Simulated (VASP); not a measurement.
Ta2N, 3 atoms in the cell. It takes space group P-3m1 (No. 164, trigonal). Conventional cell: a = 2.952 Å, b = 2.952 Å, c = 4.740 Å, α = 90.00°, β = 90.00°, γ = 120.00°. Ta (site symmetry 3m) has 3 N at 2.08 Å and 12 Ta at 2.89 to 2.95 Å within 3.0 Å. N (site symmetry -3m) has 6 Ta at 2.08 Å within 2.8 Å. 

```yaml
Program: VASP 6.6.1
Task: single point
Functional: LDA
Potentials_or_basis: VASP PAW LDA potentials, release 64 (Ta_pv, N)
Cutoff: 520 eV
k_mesh: 18 × 18 × 10
Occupations: gaussian, width 0.15 eV
Spin: no spin polarisation
Dipole_correction: no
Further_INCAR_settings: ALGO = Normal; EDIFF = 1e-06; NBANDS = 20
```

Potentials or basis: VASP PAW LDA potentials, release 64 (Ta_pv, N).

Command:

```console
$ cat potpaw_LDA.64/Ta_pv/POTCAR potpaw_LDA.64/N/POTCAR > POTCAR
$ mpirun -np 1 vasp_std > vasp.out
```

Hardware: 1 thread of Intel(R) Xeon(R) Platinum 8259CL CPU @ 2.50GHz (Skylake/Cascade Lake) (shared host).

Question: How long does it take, and how much memory?

Answer: Run time: 2 min on 1 thread of Intel(R) Xeon(R) Platinum 8259CL CPU @ 2.50GHz (Skylake/Cascade Lake) (shared host), peak memory 0.31 GiB. Counts: scf iterations 13, k points 330.
